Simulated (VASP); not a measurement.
# BaZrO3 (Pm-3m) in VASP: a series of runs

BaZrO3 is run at these levels: PBE; tasks: single point.

All numbers are computed with VASP 6.6.1; they aren't measurements. Logs are shortened: lines on timing, memory, paths and dates and some standing lists are left out, and cuts for length are marked.

## Step 1: The cell of the first run

Symmetry: Pm-3m, No. 221, cubic system. The conventional cell has a = 4.170 Å, b = 4.170 Å, c = 4.170 Å, α = 90.00°, β = 90.00°, γ = 90.00°. Ba (site symmetry m-3m) has 12 O at 2.95 Å and 8 Zr at 3.61 Å within 3.9 Å. Zr (site symmetry m-3m) has 6 O at 2.09 Å within 2.8 Å. O (site symmetry 4/mmm) has 2 Zr at 2.09 Å within 2.8 Å.

## Step 2: Single point, PBE, non-collinear spin, zero start, spin-orbit coupling (14.50 Å³/atom)

The input, INCAR:

```
ALGO = Normal ; EDIFF = 1E-6
ENCUT = 520 ; GGA = PE
GGA_COMPAT = F ; ISIF = 2
ISMEAR = 0 ; LASPH = T
LCHARG = T ; LMAXMIX = 4
LNONCOLLINEAR = T ; LORBIT = 11
LORBMOM = T ; LREAL = F
LSORBIT = T ; LVHAR = T
LWAVE = F ; MAGMOM = 0 0 0 0 0 0 0 0 0 0 0 0 0 0 0
NBANDS = 55 ; NELM = 150
PREC = Accurate ; SIGMA = 0.05
```

The input, KPOINTS:

```
k-points
0
Gamma
  6 6 6
```

The input, POSCAR:

```
BaZrO3
1.0
    4.1700438991      0.0000000000      0.0000000000
    0.0000000000      4.1700438991      0.0000000000
    0.0000000000      0.0000000000      4.1700438991
Ba Zr O
1 1 3
Direct
    0.0000000000      0.0000000000      0.0000000000
    0.5000000000      0.5000000000      0.5000000000
    0.0000000000      0.5000000000      0.5000000000
    0.5000000000      0.5000000000      0.0000000000
    0.5000000000      0.0000000000      0.5000000000
```

Potentials or basis: VASP PAW PBE potentials, release 64 (Ba_sv, Zr_sv, O).

Run with:

```sh
> cat potpaw_PBE.64/Ba_sv/POTCAR potpaw_PBE.64/Zr_sv/POTCAR potpaw_PBE.64/O/POTCAR > POTCAR
> mpirun -np 1 vasp_ncl > vasp.out
```

OUTCAR:

```text
EDIFF = 1E-6
   ENCUT = 520
   GGA = PE
   ISIF = 2
   ISMEAR = 0
   LASPH = T
   LNONCOLLINEAR = T
   LORBIT = 11
   LREAL = F
   LSORBIT = T
   NELM = 150
   PREC = Accurate

 ion  position               nearest neighbor table
   1  0.000  0.000  0.000-   3 2.95   4 2.95   5 2.95   3 2.95   5 2.95   3 2.95   4 2.95   3 2.95
                             4 2.95   5 2.95   5 2.95   4 2.95   2 3.61   2 3.61   2 3.61   2 3.61
   2  0.500  0.500  0.500-   3 2.09   4 2.09   5 2.09   4 2.09   5 2.09   3 2.09   1 3.61   1 3.61
                             1 3.61   1 3.61   1 3.61   1 3.61   1 3.61   1 3.61
   3  0.000  0.500  0.500-   2 2.09   2 2.09   1 2.95   1 2.95   1 2.95   1 2.95
   4  0.500  0.500  0.000-   2 2.09   2 2.09   1 2.95   1 2.95   1 2.95   1 2.95
   5  0.500  0.000  0.500-   2 2.09   2 2.09   1 2.95   1 2.95   1 2.95   1 2.95

  LATTYP: Found a simple cubic cell.
 ALAT       =     4.1700438991

  Lattice vectors:

 A1 = (   4.1700438991,   0.0000000000,   0.0000000000)
 A2 = (   0.0000000000,   4.1700438991,   0.0000000000)
 A3 = (   0.0000000000,   0.0000000000,   4.1700438991)

Analysis of symmetry for initial positions (statically):
=====================================================================
 Subroutine PRICEL returns:
 Original cell was already a primitive cell.

 Routine SETGRP: Setting up the symmetry group for a
 simple cubic supercell.

 Subroutine GETGRP returns: Found 48 space group operations
 (whereof 48 operations were pure point group operations)
 out of a pool of 48 trial point group operations.

The static configuration has the point symmetry O_h .

Analysis of symmetry for dynamics (positions and initial velocities):
=====================================================================
 Subroutine PRICEL returns:
 Original cell was already a primitive cell.

 Routine SETGRP: Setting up the symmetry group for a
 simple cubic supercell.

 Subroutine GETGRP returns: Found 48 space group operations
 (whereof 48 operations were pure point group operations)
 out of a pool of 48 trial point group operations.

The dynamic configuration has the point symmetry O_h .

Analysis of structural, dynamic, and magnetic symmetry:
=====================================================================
 Subroutine PRICEL returns:
 Original cell was already a primitive cell.

 Routine SETGRP: Setting up the symmetry group for a
 simple cubic supercell.

 Subroutine GETGRP returns: Found 48 space group operations
 (whereof 48 operations were pure point group operations)
 out of a pool of 48 trial point group operations.

The overall configuration has the point symmetry O_h .

 Subroutine INISYM returns: Found 48 space group operations
 (whereof 48 operations are pure point group operations),
 and found     1 'primitive' translations

----------------------------------------------------------------------------------------

                                     Primitive cell

  volume of cell :      72.5140

  direct lattice vectors                    reciprocal lattice vectors
     4.170043899  0.000000000  0.000000000     0.239805629  0.000000000  0.000000000
     0.000000000  4.170043899  0.000000000     0.000000000  0.239805629  0.000000000
     0.000000000  0.000000000  4.170043899     0.000000000  0.000000000  0.239805629

  length of vectors
     4.170043899  4.170043899  4.170043899     0.239805629  0.239805629  0.239805629

  position of ions in fractional coordinates (direct lattice)
     0.000000000  0.000000000  0.000000000
     0.500000000  0.500000000  0.500000000
     0.000000000  0.500000000  0.500000000
     0.500000000  0.500000000  0.000000000
     0.500000000  0.000000000  0.500000000

  ion indices of the primitive-cell ions
   primitive index   ion index
                 1           1
                 2           2
                 3           3
                 4           4
                 5           5

----------------------------------------------------------------------------------------

 KPOINTS: k-points

Automatic generation of k-mesh.
 Grid dimensions read from file:
 generate k-points for:    6    6    6

 Generating k-lattice:

  Cartesian coordinates                     Fractional coordinates (reciprocal lattice)
     0.039967605  0.000000000  0.000000000     0.166666667  0.000000000  0.000000000
     0.000000000  0.039967605  0.000000000     0.000000000  0.166666667  0.000000000
     0.000000000  0.000000000  0.039967605     0.000000000  0.000000000  0.166666667

  Length of vectors
     0.039967605  0.039967605  0.039967605

  Shift w.r.t. Gamma in fractional coordinates (k-lattice)
     0.000000000  0.000000000  0.000000000
[... 69 lines left out ...]
  Thomas-Fermi vector in A             =   2.470762
   LORBIT       =     11    0 simple, 1 ext, 2 COOP (PROOUT), +10 PAW based schemes
   GGA     = PE    functional components
   LHFCALC =     F    Hartree Fock is set to
   AEXX    =    0.0000 exact exchange contribution
   IVDW    =     0    specifies the selected vdW correction
   LEPSILON=     F    determine dielectric tensor
   LRPA    =     F    only Hartree local field effects (RPA)
 Gauss-broadening in eV      SIGMA  =   0.05
  energy-cutoff  :      520.00
  volume of cell :       72.51
 maximum number of plane-waves:      3960
 NGX is ok and might be reduce to    32
   NGX = 15   NGY = 15   NGZ = 15

 number of electron      40.0000011 magnetization      -0.0000000     -0.0000000     -0.0000000

 number of electron      40.0000009 magnetization      -0.0000000      0.0000000      0.0000000

 number of electron      40.0000009 magnetization       0.0000000     -0.0000000     -0.0000000

 number of electron      40.0000009 magnetization       0.0000000      0.0000000      0.0000000

 Free energy of the ion-electron system (eV)
  ---------------------------------------------------
  ext. energy  EPLUGINS =         0.00000000
  ---------------------------------------------------
  free energy    TOTEN  =       -41.89886748 eV

  energy without entropy =      -41.89886748  energy(sigma->0) =      -41.89886748

 E-fermi :   4.1761     XC(G=0): -10.8499

 val. band max:        3.9051815953   @ k =   0.5000   0.5000   0.5000
 cond. band min:       7.0931139876   @ k =   0.0000   0.0000   0.0000
 fundamental gap:      3.1879323923
 Fermi energy:         4.1761216782

 k-point     1 :       0.0000    0.0000    0.0000
  band No.  band energies     occupation
      1     -43.0256      1.00000
      2     -43.0256      1.00000
      3     -22.3371      1.00000
      4     -22.3371      1.00000
      5     -21.3718      1.00000
      6     -21.3718      1.00000
[... 1089 lines left out ...]
     51      11.1017      0.00000
     52      11.1017      0.00000
 [bands above 52 left out]

------------------------ aborting loop because EDIFF is reached ----------------------------------------

  FORCE on cell =-STRESS in cart. coord.  units (eV):
  Direction    XX          YY          ZZ          XY          YZ          ZX
  --------------------------------------------------------------------------------------
  -------------------------------------------------------------------------------------
  Total        3.5321623      3.5321623      3.5321623     -0.0000000     -0.0000000     -0.0000000
  in kB       78.0421737     78.0421737     78.0421737     -0.0000000     -0.0000000     -0.0000000
  external PRESSURE =      78.0421737 kB  Pullay stress =       0.0000000 kB

 VOLUME and BASIS-vectors are now :
 -----------------------------------------------------------------------------
  energy-cutoff  :      520.00
  volume of cell :       72.51
      direct lattice vectors                 reciprocal lattice vectors
     4.170043899  0.000000000  0.000000000     0.239805629  0.000000000  0.000000000
     0.000000000  4.170043899  0.000000000     0.000000000  0.239805629  0.000000000
     0.000000000  0.000000000  4.170043899     0.000000000  0.000000000  0.239805629

 POSITION                                       TOTAL-FORCE (eV/Angst)
 -----------------------------------------------------------------------------------
      0.00000      0.00000      0.00000         0.000000      0.000000      0.000000
      2.08502      2.08502      2.08502         0.000000      0.000000      0.000000
      0.00000      2.08502      2.08502         0.000000      0.000000      0.000000
      2.08502      2.08502      0.00000         0.000000      0.000000      0.000000
      2.08502      0.00000      2.08502         0.000000      0.000000      0.000000
 -----------------------------------------------------------------------------------
    total drift:                                0.000000     -0.000000     -0.000000

  FREE ENERGIE OF THE ION-ELECTRON SYSTEM (eV)
  ---------------------------------------------------
  free  energy   TOTEN  =       -41.8988674828 eV

  energy  without entropy=      -41.8988674828  energy(sigma->0) =      -41.89886748

 orbital moment (x)

 # of ion     p       d       tot
 ----------------------------------------
  1         0.000   0.000   0.000
  2         0.000   0.000   0.000
  3         0.000   0.000   0.000
  4         0.000   0.000   0.000
  5         0.000   0.000   0.000
 ----------------------------------------
            0.000   0.000   0.000

 orbital moment (y)

 # of ion     p       d       tot
 ----------------------------------------
  1         0.000   0.000   0.000
  2        -0.000   0.000   0.000
  3         0.000   0.000   0.000
  4         0.000   0.000   0.000
  5         0.000   0.000   0.000
 ----------------------------------------
           -0.000   0.000   0.000

 orbital moment (z)

 # of ion     p       d       tot
 ----------------------------------------
  1         0.000   0.000   0.000
  2         0.000   0.000   0.000
  3         0.000   0.000   0.000
  4        -0.000   0.000  -0.000
  5        -0.000   0.000  -0.000
 ----------------------------------------
           -0.000   0.000   0.000

 Spin-Orbit-Coupling matrix elements

 Ion:    1  E_soc:     -0.3844689
 l=   1
     0.0000000    -0.0639329    -0.0639329
    -0.0639329     0.0000000    -0.0639329
    -0.0639329    -0.0639329     0.0000000
 l=   2
     0.0000000    -0.0000328     0.0000000    -0.0000328    -0.0001124
    -0.0000328     0.0000000    -0.0000843    -0.0000328    -0.0000281
     0.0000000    -0.0000843     0.0000000    -0.0000843     0.0000000
    -0.0000328    -0.0000328    -0.0000843     0.0000000    -0.0000281
    -0.0001124    -0.0000281     0.0000000    -0.0000281     0.0000000
 l=   3
     0.0000000     0.0000000     0.0000000     0.0000000     0.0000000     0.0000000     0.0000000
     0.0000000     0.0000000     0.0000000     0.0000000     0.0000000     0.0000000     0.0000000
     0.0000000     0.0000000     0.0000000     0.0000000     0.0000000     0.0000000     0.0000000
     0.0000000     0.0000000     0.0000000     0.0000000     0.0000000     0.0000000     0.0000000
[... 69 lines left out ...]
 l=   2
     0.0000000     0.0000000     0.0000000     0.0000000     0.0000000
     0.0000000     0.0000000     0.0000000     0.0000000     0.0000000
     0.0000000     0.0000000     0.0000000     0.0000000     0.0000000
     0.0000000     0.0000000     0.0000000     0.0000000     0.0000000
     0.0000000     0.0000000     0.0000000     0.0000000     0.0000000
 l=   3
     0.0000000     0.0000000     0.0000000     0.0000000     0.0000000     0.0000000     0.0000000
     0.0000000     0.0000000     0.0000000     0.0000000     0.0000000     0.0000000     0.0000000
     0.0000000     0.0000000     0.0000000     0.0000000     0.0000000     0.0000000     0.0000000
     0.0000000     0.0000000     0.0000000     0.0000000     0.0000000     0.0000000     0.0000000
     0.0000000     0.0000000     0.0000000     0.0000000     0.0000000     0.0000000     0.0000000
     0.0000000     0.0000000     0.0000000     0.0000000     0.0000000     0.0000000     0.0000000
     0.0000000     0.0000000     0.0000000     0.0000000     0.0000000     0.0000000     0.0000000

 total charge

# of ion       s       p       d       tot
------------------------------------------
    1        2.003   5.635   0.279   7.917
    2        2.204   6.094   1.453   9.751
    3        1.563   3.494   0.000   5.057
    4        1.563   3.494   0.000   5.057
    5        1.563   3.494   0.000   5.057
--------------------------------------------------
tot          8.894  22.212   1.732  32.839

 magnetization (x)

# of ion       s       p       d       tot
------------------------------------------
    1        0.000   0.000   0.000   0.000
    2       -0.000  -0.000  -0.000  -0.000
    3        0.000   0.000   0.000   0.000
    4       -0.000   0.000   0.000  -0.000
    5       -0.000  -0.000   0.000  -0.000
--------------------------------------------------
tot         -0.000  -0.000  -0.000  -0.000

 magnetization (y)

# of ion       s       p       d       tot
------------------------------------------
    1        0.000   0.000  -0.000  -0.000
    2       -0.000  -0.000   0.000  -0.000
    3        0.000   0.000   0.000   0.000
    4        0.000  -0.000   0.000   0.000
    5        0.000   0.000   0.000   0.000
--------------------------------------------------
tot          0.000  -0.000  -0.000   0.000

 magnetization (z)

# of ion       s       p       d       tot
------------------------------------------
    1        0.000  -0.000   0.000   0.000
    2        0.000   0.000   0.000   0.000
    3        0.000   0.000   0.000   0.000
    4       -0.000  -0.000   0.000  -0.000
    5       -0.000  -0.000   0.000  -0.000
--------------------------------------------------
tot          0.000   0.000   0.000   0.000
```

It took 1.9 min on 1 thread of AMD EPYC 9R45 (Zen 5), shared host; peak memory 0.34 GiB.

What came out:

* Free energy: -41.8989 eV
* Pressure: 7.8 GPa
* Net moment: 0.00 μB per cell
* Valence electrons inside the program's atomic spheres: Ba 7.92; Zr 9.75; O 5.06

Moments on the atoms (μB; x, y, z):
```
Ba  0.00 0.00 0.00
Zr  0.00 0.00 0.00
O   0.00 0.00 0.00
O   0.00 0.00 0.00
O   0.00 0.00 0.00
```

Caveat: the cell stands under pressure.

## Step 3: Single point, PBE, non-collinear spin, zero start, spin-orbit coupling (14.80 Å³/atom)

This run uses another cell than the first one, of 14.80 Å³/atom.

The input, INCAR:

```
SYSTEM = BaZrO3
  PREC = Accurate
  ENCUT = 520
  EDIFF = 1E-6
  ISMEAR = 0
  SIGMA = 0.05
  LREAL = .False.
  LASPH = .True.
  NELM = 150
  ALGO = Normal
  ISIF = 2
  LWAVE = .False.
  LCHARG = .False.
  LNONCOLLINEAR = .True.
  MAGMOM = 0 0 0 0 0 0 0 0 0 0 0 0 0 0 0
  LORBIT = 11
  LSORBIT = .True.
  GGA_COMPAT = .False.
  LORBMOM = .True.
  LMAXMIX = 4
  GGA = PE
  NBANDS = 55
```

The input, KPOINTS:

```
Automatic mesh
0
Gamma
  6 6 6
  0 0 0
```

Edit POSCAR of step 2 so:

```diff
@@ -2,5 +2,5 @@
 1.0
-    4.1700438991      0.0000000000      0.0000000000
-    0.0000000000      4.1700438991      0.0000000000
-    0.0000000000      0.0000000000      4.1700438991
+    4.1988037314      0.0000000000      0.0000000000
+    0.0000000000      4.1988037314      0.0000000000
+    0.0000000000      0.0000000000      4.1988037314
 Ba Zr O
```

Potentials or basis: VASP PAW PBE potentials, release 64 (Ba_sv, Zr_sv, O).

Run with:

```sh
> cat potpaw_PBE.64/Ba_sv/POTCAR potpaw_PBE.64/Zr_sv/POTCAR potpaw_PBE.64/O/POTCAR > POTCAR
> mpirun -np 1 vasp_ncl > vasp.out
```

It took 2.3 min on 1 thread of AMD EPYC 9R45 (Zen 5), shared host; peak memory 0.34 GiB.

The run converged. Its results:

| Item | Value |
| --- | --- |
| Free energy | -41.9568 eV |
| Pressure | 4.2 GPa |
| Net moment | 0.00 μB per cell |
| Valence electrons inside the program's atomic spheres | Ba 7.90; Zr 9.71; O 5.05 |

Moments on the atoms (μB; x, y, z):
```
Ba  0.00 0.00 0.00
Zr  0.00 0.00 0.00
O   0.00 0.00 0.00
O   0.00 0.00 0.00
O   0.00 0.00 0.00
```

Caveat: the cell stands under pressure.

(Part 1 of 2 ends here.)
